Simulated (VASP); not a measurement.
A run of VASP 6.6.1 is set up as follows.

File INCAR:

```
PREC = Accurate
ENCUT = 400
EDIFF = 1E-6
ISMEAR = 0
SIGMA = 0.1
LREAL = F
LASPH = T
NELM = 120
ALGO = Normal
ISIF = 2
LWAVE = F
LCHARG = F
LDIPOL = T
IDIPOL = 3
DIPOL = 0.5 0.5 0.500
GGA = PE
IVDW = 12
NBANDS = 18
GGA_COMPAT = F
NELMDL = -8
```

KPOINTS

```
regular mesh
0
Gamma
  15 15 1
```

Contents of POSCAR:

```
PtSe2
1.0
    3.4230000000      0.0000000000      0.0000000000
   -1.7115000000      2.9644049572      0.0000000000
    0.0000000000      0.0000000000     32.0000000000
Pt Se
1 2
Direct
    0.0000000000      0.0000000000      0.5000000000
    0.3333333333      0.6666666667      0.5495468750
    0.3333333333      0.6666666667      0.4504531250
```

Potentials or basis: VASP PAW PBE potentials, release 64 (Pt, Se).

The run is started by

```console
$ cat potpaw_PBE.64/Pt/POTCAR potpaw_PBE.64/Se/POTCAR > POTCAR
$ mpirun -np 1 vasp_std > vasp.out
```

Predict the largest force.

0.118 eV/Å.

What does it give for the dispersion energy per atom?

-0.333 eV.

Estimate the band gap on the k mesh.

zero (bands 11 and 12 overlap by 1.16 eV).

Forces in eV/Å, atoms in the order of the input:
```
Pt   0.000  0.000  0.000
Se   0.000  0.000  0.118
Se   0.000  0.000 -0.118
```

Caveat: spin-orbit coupling is left out, which moves the levels of the heavy elements.

The PBE+D3(BJ) single point behind this (3 atoms in its input) took 3.2 min of wall time on one MPI rank of Intel Xeon 8481C. The host was shared, so the time is rough.
